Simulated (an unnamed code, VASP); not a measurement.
**SiC: VASP beside the unnamed code**

Contents of POSCAR:

```
SiC
1.0
   -1.5387796673     -2.6652445653      0.0000000000
    1.5387796672     -2.6652445654      0.0000000000
   -0.0000000001     -3.5538371034     10.0767691650
Si C
4 4
Direct
   -0.0627115475     -0.0627115475      0.5940376193
    0.6039717859      0.6039717859      0.0940376193
   -0.2294069244     -0.2294069244      0.3440931819
   -0.5627569244     -0.5627569244      0.8440931819
    0.0626504637      0.0626504637      0.4060040042
    0.0626337971      0.0626337971      0.9060040042
    0.8955519815     -0.1044480185      0.1566641945
    0.5622019815     -0.4377980185      0.6566641945
```

Contents of INCAR.step1:

```
PREC = Accurate
ENCUT = 520
ISMEAR = 0
SIGMA = 0.05
LREAL = False
LASPH = True
NELM = 80
NBANDS = 26
GGA = PE
ALGO = Normal
EDIFF = 1E-4
LWAVE = True
LCHARG = False
```

Contents of INCAR.step2:

```
PREC = Accurate
ENCUT = 520
EDIFF = 1E-6
ISMEAR = 0
SIGMA = 0.05
LREAL = False
LASPH = True
NELM = 80
ALGO = Normal
ISIF = 2
LWAVE = False
LCHARG = False
METAGGA = R2SCAN
LMIXTAU = True
NBANDS = 26
ISTART = 1
```

The input KPOINTS:

```
Automatic mesh
0
Gamma
  8 8 3
```

Input for the unnamed code:

```yaml
crystal:
  lattice:
    - [-1.5387796673, -2.6652445653, 0.0]
    - [1.5387796672, -2.6652445654, 0.0]
    - [-1.0e-10, -3.5538371034, 10.076769165]
  atoms:
    - { symbol: Si, position: [-0.0627115475, -0.0627115475, 0.5940376193] }
    - { symbol: Si, position: [0.6039717859, 0.6039717859, 0.0940376193] }
    - { symbol: Si, position: [-0.2294069244, -0.2294069244, 0.3440931819] }
    - { symbol: Si, position: [-0.5627569244, -0.5627569244, 0.8440931819] }
    - { symbol: C, position: [0.0626504637, 0.0626504637, 0.4060040042] }
    - { symbol: C, position: [0.0626337971, 0.0626337971, 0.9060040042] }
    - { symbol: C, position: [0.8955519815, -0.1044480185, 0.1566641945] }
    - { symbol: C, position: [0.5622019815, -0.4377980185, 0.6566641945] }
basis:
  ecutwfc: 500
kpoints:
  mp_grid: { grid: [8, 8, 3] }
hamiltonian:
  xc: r2scan
scf:
  occupations: { method: gaussian, width: 0.05 }
output:
  forces: true
  stress: true
  eigenvalues: true
```

Alike in both runs: task single point; functional r2SCAN; k mesh 8 × 8 × 3; occupations gaussian, width 0.05 eV; no spin polarisation.

```csv
,VASP,unnamed code
version,VASP 6.6.1,unnamed code
potentials or method,"VASP PAW PBE potentials, release 64 (Si, C)","scalar-relativistic, plane waves, PAW"
plane-wave cutoff (eV),520,500
valence electrons in the cell,32,32
```

```tsv
	VASP	unnamed code	unnamed code less VASP
gap on the k mesh at the Fermi level (eV)	0.58	0.59	+0.008
least direct gap on the mesh (eV)	0.92	0.93	+0.008
pressure (GPa)	0.2	0.4	+0.12
traceless stress, the component that is largest in VASP (GPa)	13.78	13.80	+0.023
rms of the force components (eV/Å)	0.500	0.501	+0.0008
```

VASP's potentials were made for PBE, not for r2SCAN. Atom by atom the forces differ by 0.008 eV/Å (rms over components). The functional is the same, so the differences come from potentials, cutoffs and numerics.

How long it took:

|  | VASP | unnamed code |
| --- | --- | --- |
| wall time | not given | 4.8 s |
| run on | 1 core | 2 threads |
| processor | Intel Xeon Platinum 8259CL (Skylake/Cascade Lake) | AMD EPYC 9R45 (Zen 5) |
| launch command | `mpirun -np 1 vasp_std > vasp.out` | `dft run input.yaml --threads 2 --pin off --max-ram 5120MiB --backend cpu --events-out ev --progress --plain --runs-dir out` |

Each run was timed once on a shared host, so it is rough. A run may also have computed things that aren't shown. The unnamed code was a development build.
